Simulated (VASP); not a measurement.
Wanted: the native input for a VASP 6.6.1 run.

```yaml
Task: single point
Functional: PBE
Potentials_or_basis: VASP PAW PBE potentials, release 64 (Ga_d, As)
Cutoff: 500 eV
k_mesh: 16 × 16 × 16
Occupations: gaussian, width 0.01 eV
Spin: no spin polarisation
Dipole_correction: no
Further_INCAR_settings: ALGO = Normal; EDIFF = 1e-06; NBANDS = 16
```

The structure of GaAs lies in POSCAR:

```
GaAs
1.0
    0.0000000000      2.8728255711      2.8728255711
    2.8728255711      0.0000000000      2.8728255711
    2.8728255711      2.8728255711      0.0000000000
Ga As
1 1
Direct
    0.0000000000      0.0000000000      0.0000000000
    0.2500000000      0.2500000000      0.2500000000
```

One way to write it, as run:

INCAR

```
ALGO = Normal
EDIFF = 1E-6
ENCUT = 500
GGA = PE
GGA_COMPAT = F
ISIF = 2
ISMEAR = 0
LASPH = T
LCHARG = F
LREAL = F
LWAVE = F
NBANDS = 16
NELM = 120
PREC = Accurate
SIGMA = 0.01
```

KPOINTS

```
k-points
0
Gamma
  16 16 16
```

Potentials or basis: VASP PAW PBE potentials, release 64 (Ga_d, As).

Command:

```console
$ cat potpaw_PBE.64/Ga_d/POTCAR potpaw_PBE.64/As/POTCAR > POTCAR
$ mpirun -np 1 vasp_std > vasp.out
```

Results of the run:

```
Pressure               : 0.1 GPa
Band gap on the k mesh : 0.16 eV
```

Caveat: semilocal functionals underestimate gaps, and a narrow one can read as zero.

Wall time 65 s on 1 thread of AMD EPYC 7R13 Processor (Zen 3), with other jobs on the host, peak memory 0.22 GiB.
